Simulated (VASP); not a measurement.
# AgI (F-43m) in VASP: a series of runs

Runs on AgI. Level: LDA. Tasks: elastic constants.

Everything below comes from runs of VASP 6.6.1. Logs are shortened: lines on timing, memory, paths and dates and some standing lists are left out, and cuts for length are marked.

**1. The cell of the first run**

Symmetry: F-43m, No. 216, cubic system. Conventional cell: a = 6.302 Å, b = 6.302 Å, c = 6.302 Å, α = 90.00°, β = 90.00°, γ = 90.00°. Within 3.6 Å of Ag (site symmetry -43m) lie 4 I at 2.73 Å. Within 3.6 Å of I (site symmetry -43m) lie 4 Ag at 2.73 Å.

**2. Elastic constants, LDA**

Contents of INCAR:

```
SYSTEM = AgI
PREC     = Accurate       ! precision mode
ENCUT    = 500            ! plane-wave cutoff, eV
EDIFF    = 1E-8           ! SCF threshold, eV
ISMEAR   = 0              ! smearing method
SIGMA    = 0.01           ! smearing width, eV
LREAL    = .FALSE.        ! projectors in reciprocal space
LASPH    = .TRUE.         ! aspherical terms in the spheres
NELM     = 120            ! most SCF steps
ALGO     = Normal         ! electronic algorithm
ISIF     = 3              ! what is computed and relaxed
LWAVE    = .FALSE.        ! write WAVECAR
LCHARG   = .FALSE.        ! write CHGCAR
GGA      = CA             ! functional
NBANDS   = 16             ! bands
IBRION   = 6              ! ionic algorithm
NFREE    = 2            
POTIM    = 0.015          ! step
NSW      = 1              ! ionic steps
GGA_COMPAT= .FALSE.
```

Contents of KPOINTS:

```
Automatic mesh
0
G
  6 6 6
  0 0 0
```

Contents of POSCAR:

```
AgI
1.0
    0.0000000000      3.1509945908      3.1509945908
    3.1509945908      0.0000000000      3.1509945908
    3.1509945908      3.1509945908      0.0000000000
Ag I
1 1
Direct
    0.0000000000      0.0000000000      0.0000000000
    0.7500000000      0.7500000000      0.7500000000
```

Potentials or basis: VASP PAW LDA potentials, release 64 (Ag, I).

On the command line:

```bash
cat potpaw_LDA.64/Ag/POTCAR potpaw_LDA.64/I/POTCAR > POTCAR
mpirun -np 1 vasp_std > vasp.out
```

OUTCAR:

```text
SYSTEM = AgI
   PREC = Accurate
   ENCUT = 500
   EDIFF = 1E-8
   ISMEAR = 0
   LREAL = .FALSE.
   LASPH = .TRUE.
   NELM = 120
   ISIF = 3
   GGA = CA
   IBRION = 6
   NFREE = 2
   POTIM = 0.015
   NSW = 1

 ion  position               nearest neighbor table
   1  0.000  0.000  0.000-   2 2.73   2 2.73   2 2.73   2 2.73
   2  0.750  0.750  0.750-   1 2.73   1 2.73   1 2.73   1 2.73

  LATTYP: Found a face centered cubic cell.
 ALAT       =     6.3019891816

  Lattice vectors:

 A1 = (   0.0000000000,   3.1509945908,   3.1509945908)
 A2 = (   3.1509945908,   0.0000000000,   3.1509945908)
 A3 = (   3.1509945908,   3.1509945908,   0.0000000000)

Analysis of symmetry for initial positions (statically):
=====================================================================
 Subroutine PRICEL returns:
 Original cell was already a primitive cell.

 Routine SETGRP: Setting up the symmetry group for a
 face centered cubic supercell.

 Subroutine GETGRP returns: Found 24 space group operations
 (whereof 24 operations were pure point group operations)
 out of a pool of 48 trial point group operations.

The static configuration has the point symmetry T_d .

Analysis of symmetry for dynamics (positions and initial velocities):
=====================================================================
 Subroutine PRICEL returns:
 Original cell was already a primitive cell.

 Routine SETGRP: Setting up the symmetry group for a
 face centered cubic supercell.

 Subroutine GETGRP returns: Found 24 space group operations
 (whereof 24 operations were pure point group operations)
 out of a pool of 48 trial point group operations.

The dynamic configuration has the point symmetry T_d .

 Subroutine INISYM returns: Found 24 space group operations
 (whereof 24 operations are pure point group operations),
 and found     1 'primitive' translations

----------------------------------------------------------------------------------------

                                     Primitive cell

  volume of cell :      62.5710

  direct lattice vectors                    reciprocal lattice vectors
     0.000000000  3.150994591  3.150994591    -0.158680057  0.158680057  0.158680057
     3.150994591  0.000000000  3.150994591     0.158680057 -0.158680057  0.158680057
     3.150994591  3.150994591  0.000000000     0.158680057  0.158680057 -0.158680057

  length of vectors
     4.456179285  4.456179285  4.456179285     0.274841920  0.274841920  0.274841920

  position of ions in fractional coordinates (direct lattice)
     0.000000000  0.000000000  0.000000000
     0.750000000  0.750000000  0.750000000

  ion indices of the primitive-cell ions
   primitive index   ion index
                 1           1
                 2           2

----------------------------------------------------------------------------------------

 KPOINTS: Automatic mesh

Automatic generation of k-mesh.
 Grid dimensions read from file:
 generate k-points for:    6    6    6

 Generating k-lattice:

  Cartesian coordinates                     Fractional coordinates (reciprocal lattice)
    -0.026446676  0.026446676  0.026446676     0.166666667  0.000000000  0.000000000
     0.026446676 -0.026446676  0.026446676     0.000000000  0.166666667  0.000000000
     0.026446676  0.026446676 -0.026446676     0.000000000  0.000000000  0.166666667

  Length of vectors
     0.045806987  0.045806987  0.045806987

  Shift w.r.t. Gamma in fractional coordinates (k-lattice)
     0.000000000  0.000000000  0.000000000

 Subroutine IBZKPT returns following result:
 ===========================================
[... 47 lines left out ...]
   POTIM  = 0.0150    time-step for ionic-motion
   TEBEG  =    0.0;   TEEND  =   0.0 temperature during run
   PSTRESS=    0.0 pullay stress
   NELECT =      18.0000    total number of electrons
   NUPDOWN=      -1.0000    fix difference up-down
   EMIN   =  10.00;   EMAX   =-10.00  energy-range for DOS
   EFERMI =   0.00;   METHOD = LEGACY
   ISMEAR =     0;   SIGMA  =   0.01  broadening in eV -4-tet -1-fermi 0-gaus
   EFERMI_NEDOS =   21; number of points for ismear=-14 and -15
   IALGO  =     38    algorithm
   IMIX   =      4    mixing-type and parameters
     AMIX     =   0.40;   BMIX     =  1.00
     AMIX_MAG =   1.60;   BMIX_MAG =  1.00
  volume/ion in A,a.u.               =      31.29       211.12
  Fermi-wavevector in a.u.,A,eV,Ry     =   1.080707  2.042240 15.890623  1.167928
  Thomas-Fermi vector in A             =   2.216705
   LORBIT       =      0    0 simple, 1 ext, 2 COOP (PROOUT), +10 PAW based schemes
   GGA     = CA    functional components
   LHFCALC =     F    Hartree Fock is set to
   AEXX    =    0.0000 exact exchange contribution
   IVDW    =     0    specifies the selected vdW correction
   LEPSILON=     F    determine dielectric tensor
   LRPA    =     F    only Hartree local field effects (RPA)
 finite differences with symmetry
 non-spin polarized calculation
 Gauss-broadening in eV      SIGMA  =   0.01
  energy-cutoff  :      500.00
  volume of cell :       62.57
 maximum number of plane-waves:      1639
   NGX = 17   NGY = 17   NGZ = 17

--------------------------------------- Ionic step        1  -------------------------------------------

 number of electron      17.9999994 magnetization

 Free energy of the ion-electron system (eV)
  ---------------------------------------------------
  ext. energy  EPLUGINS =         0.00000000
  ---------------------------------------------------
  free energy    TOTEN  =        -6.11725783 eV

  energy without entropy =       -6.11725783  energy(sigma->0) =       -6.11725783

------------------------ aborting loop because EDIFF is reached ----------------------------------------

  FORCE on cell =-STRESS in cart. coord.  units (eV):
  Direction    XX          YY          ZZ          XY          YZ          ZX
  --------------------------------------------------------------------------------------
  -------------------------------------------------------------------------------------
  Total        0.3853136      0.3853136      0.3853136      0.0000000     -0.0000000     -0.0000000
  in kB        9.8662458      9.8662458      9.8662458      0.0000000     -0.0000000     -0.0000000
  external PRESSURE =       9.8662458 kB  Pullay stress =       0.0000000 kB
[... 89 lines left out ...]
  FREE ENERGIE OF THE ION-ELECTRON SYSTEM (eV)
  ---------------------------------------------------
  free  energy   TOTEN  =        -6.1092242982 eV

  energy  without entropy=       -6.1092242982  energy(sigma->0) =       -6.10922430

[... ionic steps 4 to 14 ...]

--------------------------------------- Ionic step       15  -------------------------------------------

 number of electron      17.9999997 magnetization

------------------------ aborting loop because EDIFF is reached ----------------------------------------
[... 67 lines left out ...]
--------------------------------------- Ionic step       17  -------------------------------------------

 number of electron      17.9999993 magnetization

 Free energy of the ion-electron system (eV)
  ---------------------------------------------------
  ext. energy  EPLUGINS =         0.00000000
  ---------------------------------------------------
  free energy    TOTEN  =        -6.11688443 eV

  energy without entropy =       -6.11688443  energy(sigma->0) =       -6.11688443

 E-fermi :   4.0682     XC(G=0):  -9.2601

 val. band max:        3.9962468517   @ k =   0.0000   0.0000   0.0000
 cond. band min:       5.0812029618   @ k =   0.0000   0.0000   0.0000
 fundamental gap:      1.0849561101
 Fermi energy:         4.0681885264

 k-point     1 :       0.0000    0.0000    0.0000
  band No.  band energies     occupation
      1      -9.4100      2.00000
      2      -0.8776      2.00000
      3      -0.8576      2.00000
      4      -0.8372      2.00000
      5       0.4285      2.00000
      6       0.4288      2.00000
[... 433 lines left out ...]
      3      -0.6187      2.00000
      4      -0.5641      2.00000
      5       0.4385      2.00000
      6       0.4727      2.00000
[... 8 lines left out ...]
     15      14.6810      0.00000
     16      15.0126      0.00000

 [... further k-points ...]
[... 5 lines left out ...]
  --------------------------------------------------------------------------------------
  -------------------------------------------------------------------------------------
  Total        0.3861559      0.3879049      0.3879049      0.0000000     -0.0896693      0.0000000
  in kB        9.8878130      9.9325980      9.9325980      0.0000000     -2.2960494      0.0000000
  external PRESSURE =       9.9176697 kB  Pullay stress =       0.0000000 kB
[... 17 lines left out ...]
  FREE ENERGIE OF THE ION-ELECTRON SYSTEM (eV)
  ---------------------------------------------------
  free  energy   TOTEN  =        -6.1168844292 eV

  energy  without entropy=       -6.1168844292  energy(sigma->0) =       -6.11688443

 INTERNAL STRAIN TENSORS FROM STRAINED CELLS
 ============================================

 INTERNAL STRAIN TENSOR FOR ION    1 for displacements in x,y,z  (eV/Angst):
          X           Y           Z          XY          YZ          ZX
  --------------------------------------------------------------------------------
  x    -0.00000    -0.00000     0.00000     0.00000    -5.98859     0.00000
  y    -0.00000    -0.00000     0.00000    -0.00000     0.00000    -5.98858
  z    -0.00000    -0.00000    -0.00000    -5.98853     0.00000     0.00000

 INTERNAL STRAIN TENSORS FROM DISPLACED ATOMS
 ============================================

 INTERNAL STRAIN TENSOR FOR ION    1 for displacements in x,y,z  (eV/Angst):
          X           Y           Z          XY          YZ          ZX
  --------------------------------------------------------------------------------
  x     0.00000     0.00000     0.00000     0.00000    -5.98699     0.00000
  y     0.00000     0.00000     0.00000     0.00000     0.00000    -5.98699
  z     0.00000     0.00000     0.00000    -5.98699     0.00000     0.00000

 INTERNAL STRAIN TENSOR FOR ION    2 for displacements in x,y,z  (eV/Angst):
          X           Y           Z          XY          YZ          ZX
  --------------------------------------------------------------------------------
  x     0.00000     0.00000     0.00000     0.00000     5.98490     0.00000
  y     0.00000     0.00000     0.00000     0.00000     0.00000     5.98490
  z     0.00000     0.00000     0.00000     5.98490     0.00000     0.00000

 Eigenvectors and eigenvalues of the dynamical matrix
 ----------------------------------------------------

   1 f  =    3.725216 THz    23.406224 2PiTHz  124.259836 cm-1    15.406249 meV
             X         Y         Z           dx          dy          dz
      0.000000  0.000000  0.000000    -0.734563    0.000000    0.000000
      4.726492  4.726492  4.726492     0.678541    0.000000    0.000000
[... 21 lines left out ...]
   6 f/i=    0.003585 THz     0.022528 2PiTHz    0.119596 cm-1     0.014828 meV
             X         Y         Z           dx          dy          dz
      0.000000  0.000000  0.000000     0.000000    0.360184   -0.575053
      4.726492  4.726492  4.726492     0.000000    0.389921   -0.622530

--------------------------------------------------------------------------------------------------------

 ELASTIC MODULI CONTR FROM IONIC RELAXATION (kBar)
 Direction    XX          YY          ZZ          XY          YZ          ZX
 --------------------------------------------------------------------------------
 XX          -0.0000      0.0000      0.0000     -0.0000      0.0000     -0.0000
 YY           0.0000     -0.0000      0.0000     -0.0000     -0.0000      0.0000
 ZZ           0.0000      0.0000     -0.0000      0.0000     -0.0000     -0.0000
 XY          -0.0000     -0.0000      0.0000   -277.0838      0.0000      0.0000
 YZ           0.0000     -0.0000     -0.0000      0.0000   -277.0838      0.0000
 ZX          -0.0000      0.0000     -0.0000      0.0000      0.0000   -277.0838
 --------------------------------------------------------------------------------

 TOTAL ELASTIC MODULI (kBar)
 Direction    XX          YY          ZZ          XY          YZ          ZX
 --------------------------------------------------------------------------------
 XX         493.5919    432.2188    432.2188      0.0000      0.0000     -0.0000
 YY         432.2188    493.5919    432.2188      0.0000     -0.0000      0.0000
 ZZ         432.2188    432.2188    493.5919      0.0000     -0.0000      0.0000
 XY           0.0000      0.0000      0.0000     94.2131      0.0000      0.0000
 YZ           0.0000     -0.0000     -0.0000      0.0000     94.2131      0.0000
 ZX          -0.0000      0.0000      0.0000      0.0000      0.0000     94.2131
 --------------------------------------------------------------------------------
```

Run time: 3 min. Hardware: 1 thread of Intel Xeon 6975P-C (Granite Rapids), shared host; peak memory 0.24 GiB.

Results:

```
Elastic constants C11, C12, C44                         : 50, 44, 9 GPa
Voigt bulk modulus                                      : 46 GPa
Highest phonon frequency at Γ, LO-TO splitting left out : 124 cm⁻¹
```

Phonon frequencies in cm⁻¹ (negative: imaginary):
```
              q point        frequencies
(0.000, 0.000, 0.000)  0 0 0 124 124 124
```

Elastic tensor in Voigt notation (GPa, in the Cartesian axes of the cell as first typed):
```
50 44 44  0  0  0
44 50 44  0  0  0
44 44 50  0  0  0
 0  0  0  9  0  0
 0  0  0  0  9  0
 0  0  0  0  0  9
```

Clamped-ion elastic tensor (GPa):
```
50 44 44  0  0  0
44 50 44  0  0  0
44 44 50  0  0  0
 0  0  0 37  0  0
 0  0  0  0 37  0
 0  0  0  0  0 37
```

On the elastic constants: the cell is under a pressure of 0.99 GPa, the mean of the first three numbers on OUTCAR's first "in kB" line. By convention, VASP's IBRION = 6 tables give the curvature of the energy in logarithmic strain, while the moduli and stability follow from the slopes of stress against strain. In a stressed cell the two differ by the pressure in the nine constants of the upper-left block (C11, C12, …, C33). So 0.99 GPa was added to those nine, and the others, such as C44, are unchanged. That makes C11 50 GPa in place of 49, and the Voigt bulk modulus 46 GPa in place of 45. The table in the OUTCAR excerpt is as VASP printed it.

Caveat: spin-orbit coupling is left out, which moves the levels of the heavy elements.

(Part 1 of 2 ends here.)
